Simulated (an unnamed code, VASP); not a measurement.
**C in VASP and in the unnamed code**

INCAR

```
SYSTEM = C
ALGO = Normal
EDIFF = 1E-6
ENCUT = 520
GGA = CA
ISIF = 2
ISMEAR = 0
LASPH = .True.
LCHARG = .False.
LREAL = .False.
LWAVE = .False.
NBANDS = 36
NELM = 80
PREC = Accurate
SIGMA = 0.05
```

The input KPOINTS:

```
k-points
0
Gamma
  12 12 2
  0 0 0
```

Contents of POSCAR:

```
C
1.0
    2.3177000000      0.0000000000      0.0000000000
   -1.1588500000      2.0071870784      0.0000000000
    0.0000000000      0.0000000000     12.4967000000
C
12
Direct
    0.0000000000      0.0000000000      0.1868599868
    0.0000000000      0.0000000000      0.6868599868
    0.0000000000      0.0000000000      0.3131400132
    0.0000000000      0.0000000000      0.8131400132
    0.3333333333      0.6666666667      0.5207718743
    0.6666666667      0.3333333333      0.0207718743
    0.3333333333      0.6666666667      0.9792281257
    0.6666666667      0.3333333333      0.4792281257
    0.3333333333      0.6666666667      0.6450609412
    0.6666666667      0.3333333333      0.1450609412
    0.3333333333      0.6666666667      0.8549390588
    0.6666666667      0.3333333333      0.3549390588
```

Input for the unnamed code:

```yaml
crystal:
  lattice:
    - [2.3177, 0.0, 0.0]
    - [-1.15885, 2.0071870784, 0.0]
    - [0.0, 0.0, 12.4967]
  atoms:
    - { symbol: C, position: [0.0, 0.0, 0.1868599868] }
    - { symbol: C, position: [0.0, 0.0, 0.6868599868] }
    - { symbol: C, position: [0.0, 0.0, 0.3131400132] }
    - { symbol: C, position: [0.0, 0.0, 0.8131400132] }
    - { symbol: C, position: [0.3333333333, 0.6666666667, 0.5207718743] }
    - { symbol: C, position: [0.6666666667, 0.3333333333, 0.0207718743] }
    - { symbol: C, position: [0.3333333333, 0.6666666667, 0.9792281257] }
    - { symbol: C, position: [0.6666666667, 0.3333333333, 0.4792281257] }
    - { symbol: C, position: [0.3333333333, 0.6666666667, 0.6450609412] }
    - { symbol: C, position: [0.6666666667, 0.3333333333, 0.1450609412] }
    - { symbol: C, position: [0.3333333333, 0.6666666667, 0.8549390588] }
    - { symbol: C, position: [0.6666666667, 0.3333333333, 0.3549390588] }
basis:
  ecutwfc: 520.0
kpoints:
  mp_grid: { grid: [12, 12, 2] }
hamiltonian:
  xc: lda
  pseudopotentials: { kind: paw, paw: { folder: soft_1 } }
scf:
  occupations: { method: gaussian, width: 0.05 }
output:
  forces: true
  stress: true
  eigenvalues: true
```

Alike in both runs: task single point; functional LDA; k mesh 12 × 12 × 2; occupations gaussian, width 0.05 eV; no spin polarisation.

```csv
,VASP,unnamed code
version,VASP 6.6.1,unnamed code
potentials or method,"VASP PAW LDA potentials, release 64 (C), cutoff 520 eV","scalar-relativistic, plane waves, PAW"
valence electrons in the cell,48,48
```

|  | VASP | unnamed code | unnamed code less VASP |
| --- | --- | --- | --- |
| gap on the k mesh at the Fermi level (eV) | 3.27 | 3.27 | 0.000 |
| least direct gap on the mesh (eV) | 3.27 | 3.27 | 0.000 |
| rms of the force components (eV/Å) | 0.440 | 0.421 | -0.0184 |

LDA's correlation is that of Perdew and Zunger in VASP and of Perdew and Wang (1992) in the unnamed code. Atom by atom the forces differ by 0.019 eV/Å (rms over components).

Run times:

|  | VASP | unnamed code |
| --- | --- | --- |
| wall time | not given | 5.5 s |
| run on | 1 core | 2 threads |
| processor | AMD EPYC 7R13 (Zen 3) | Arm Neoverse N1 |
| launch command | `mpirun -np 1 vasp_std > vasp.out` | `dft run input.yaml --threads 2 --pin off --max-ram 4096MiB --backend cpu --events-out ev --progress --plain --runs-dir out` |

Each time is that of a single run on a host shared with other jobs, which can slow it. A run may also have computed things that aren't shown. The unnamed code was a development build.
